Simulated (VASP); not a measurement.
Wanted: the native input for a VASP 6.6.1 run.

```
Task                   : single point
Functional             : r2SCAN
Potentials or basis    : VASP PAW PBE potentials, release 64 (Ga_d, As)
Cutoff                 : 520 eV
k mesh                 : 2 × 2 × 2
Occupations            : fermi-dirac, width 0.086 eV
Spin                   : no spin polarisation
Dipole correction      : no
Further INCAR settings : LREAL = Auto; ALGO = Normal; EDIFF = 1e-07; NBANDS = 86
```

GaAs:

```
CELL_PARAMETERS angstrom
6.65734 0.00000 0.00000
0.00000 6.65734 0.00000
0.00000 0.00000 6.65734
ATOMIC_POSITIONS crystal
Ga 0.98060 0.99200 0.00664
Ga 0.00289 0.98484 0.48734
Ga 0.01770 0.50591 0.99677
Ga 0.00616 0.50514 0.48280
Ga 0.48895 0.98118 0.01044
Ga 0.49352 0.00448 0.50299
Ga 0.49517 0.49958 0.99709
Ga 0.50203 0.50463 0.51209
As 0.24812 0.26110 0.25223
As 0.23480 0.24575 0.74013
As 0.26016 0.75616 0.24895
As 0.25344 0.73117 0.75754
As 0.73493 0.25808 0.24740
As 0.76580 0.26331 0.75935
As 0.75208 0.74682 0.24476
As 0.76277 0.75832 0.75320
```

One way to write it, as run:

POSCAR

```
GaAs
1.0
    6.6573374308      0.0000000000      0.0000000000
    0.0000000000      6.6573374308      0.0000000000
    0.0000000000      0.0000000000      6.6573374308
Ga As
8 8
Direct
   -0.0193997978     -0.0079976418      0.0066409432
    0.0028883920     -0.0151637199      0.4873410780
    0.0176953626      0.5059057071     -0.0032265151
    0.0061581676      0.5051354291      0.4827961679
    0.4889540351     -0.0188219391      0.0104382571
    0.4935189232      0.0044762640      0.5029938823
    0.4951679308      0.4995838103     -0.0029103227
    0.5020277303      0.5046259161      0.5120904619
    0.2481200656      0.2610997291      0.2522331213
    0.2347976224      0.2457495984      0.7401331315
    0.2601594133      0.7561596588      0.2489526807
    0.2534361548      0.7311708398      0.7575378374
    0.7349260948      0.2580832079      0.2473956018
    0.7658022525      0.2633111237      0.7593486214
    0.7520770957      0.7468189876      0.2447645199
    0.7627693583      0.7583189304      0.7532044233
```

INCAR.step1

```
ALGO     = Normal         # electronic algorithm
EDIFF    = 1E-4           # SCF threshold, eV
ENCUT    = 520            # plane-wave cutoff, eV
GGA      = PE             # functional
ISMEAR   = -1             # smearing method
LASPH    = True           # aspherical terms in the spheres
LCHARG   = False          # write CHGCAR
LREAL    = Auto         
LWAVE    = True           # write WAVECAR
NBANDS   = 86             # bands
NELM     = 100            # most SCF steps
PREC     = Accurate       # precision mode
SIGMA    = 0.086          # smearing width, eV
```

INCAR.step2

```
ALGO     = Normal         # electronic algorithm
EDIFF    = 1E-7           # SCF threshold, eV
ENCUT    = 520            # plane-wave cutoff, eV
ISIF     = 2              # what is computed and relaxed
ISMEAR   = -1             # smearing method
ISTART   = 1            
LASPH    = True           # aspherical terms in the spheres
LCHARG   = False          # write CHGCAR
LMIXTAU  = True         
LREAL    = Auto         
LWAVE    = False          # write WAVECAR
METAGGA  = R2SCAN         # meta-GGA
NBANDS   = 86             # bands
NELM     = 100            # most SCF steps
PREC     = Accurate       # precision mode
SIGMA    = 0.086          # smearing width, eV
```

KPOINTS

```
k-points
0
Gamma
  2 2 2
```

Potentials or basis: VASP PAW PBE potentials, release 64 (Ga_d, As).

Run with:

```console
$ cat potpaw_PBE.64/Ga_d/POTCAR potpaw_PBE.64/As/POTCAR > POTCAR
$ cp INCAR.step1 INCAR
$ mpirun -np 1 vasp_std > vasp.out
$ cp INCAR.step2 INCAR
$ mpirun -np 1 vasp_std > vasp.out
```

It gave:

| Quantity | Value |
| --- | --- |
| Pressure | 0.6 GPa |
| Largest force | 0.426 eV/Å |
| Band gap on the k mesh | zero (band 72 reaches 7.31 eV, above the bottom of band 73 at 6.08 eV) |

Caveat: the k points lie up to 0.47 Å⁻¹ apart; the PAW data sets were made with another functional, which shifts forces and pressure a little.

Wall time 12 min on 1 thread of Intel(R) Xeon(R) Platinum 8488C (Sapphire Rapids), on a shared host, peak memory 0.41 GiB.
